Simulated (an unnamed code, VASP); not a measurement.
## One calculation of Sn4AsSe, two programs

Contents of INCAR:

```
ALGO = Fast
EDIFF = 1E-7
ENCUT = 520
GGA = PE
ISIF = 2
ISMEAR = 0
LASPH = True
LCHARG = False
LREAL = False
LWAVE = False
NBANDS = 42
NELM = 80
PREC = Accurate
SIGMA = 0.2
```

Contents of KPOINTS:

```
k-points
0
Gamma
  6 6 4
```

Contents of POSCAR:

```
Sn4AsSe
1.0
    4.2510002372      0.0000000000      0.0000000000
    0.0000000000      4.2510002372      0.0000000000
    0.0000000000      0.0000000000      9.0042615472
Sn As Se
4 1 1
Direct
    0.5000000000      0.5000000000      0.3419296195
    0.0000000000      0.0000000000      0.6659739606
    0.5000000000      0.5000000000      0.9826200241
    0.0000000000      0.0000000000      0.0097057196
    0.5000000000      0.5000000000      0.6518870504
    0.0000000000      0.0000000000      0.3478825959
```

Input for the unnamed code:

```yaml
crystal:
  lattice:
    - [4.2510002372, 0.0, 0.0]
    - [0.0, 4.2510002372, 0.0]
    - [0.0, 0.0, 9.0042615472]
  atoms:
    - { symbol: Sn, position: [0.5, 0.5, 0.3419296195] }
    - { symbol: Sn, position: [0.0, 0.0, 0.6659739606] }
    - { symbol: Sn, position: [0.5, 0.5, 0.9826200241] }
    - { symbol: Sn, position: [0.0, 0.0, 0.0097057196] }
    - { symbol: As, position: [0.5, 0.5, 0.6518870504] }
    - { symbol: Se, position: [0.0, 0.0, 0.3478825959] }
basis:
  ecutwfc: 420
kpoints:
  mp_grid: { grid: [6, 6, 4] }
hamiltonian:
  xc: pbe
scf:
  occupations: { method: gaussian, width: 0.2 }
  lower_state_search: "off"
output:
  forces: true
  stress: true
  eigenvalues: true
```

Alike in both runs: task single point; functional PBE; k mesh 6 × 6 × 4; occupations gaussian, width 0.2 eV; no spin polarisation.

|  | VASP | unnamed code |
| --- | --- | --- |
| version | VASP 6.6.1 | unnamed code |
| potentials or method | VASP PAW PBE potentials, release 64 (Sn_d, As, Se) | scalar-relativistic, plane waves, PAW |
| plane-wave cutoff (eV) | 520 | 420 |
| valence electrons in the cell | 67 | 87 |

VASP gave:

* gap on the k mesh at the Fermi level (eV): none
* pressure (GPa): 0.1
* traceless stress, the component that is largest in VASP (GPa): -0.05
* rms of the force components (eV/Å): 0.014

Problem. Which values does the unnamed code return?

Solution. gap on the k mesh at the Fermi level (eV): none; pressure (GPa): 0.1; traceless stress, the component that is largest in VASP (GPa): -0.06; rms of the force components (eV/Å): 0.015.

Atom by atom the forces differ by 0.003 eV/Å (rms over components). A gap of «none» marks a metal or a gap that the smearing closes. With one functional, cell and mesh, what is left measures potentials, basis and numerics. VASP's potentials hold 67 valence electrons a cell and the unnamed code's 87, so a difference there can come from the potentials and not from the codes.

How long it took:

|  | unnamed code | VASP |
| --- | --- | --- |
| wall time | 5.7 s | not given |
| run on | 4 threads | 1 core |
| processor | Arm Neoverse V2 | virtual AMD Turin |
| launch command | `dft run input.yaml --threads 4 --pin off --max-ram 10240MiB --backend cpu --events-out ev --progress --plain --runs-dir out` | `mpirun -np 1 vasp_std > vasp.out` |

Each time is that of a single run on a host shared with other jobs, which can slow it. A time includes anything else that the run computed. The unnamed code was a development build.
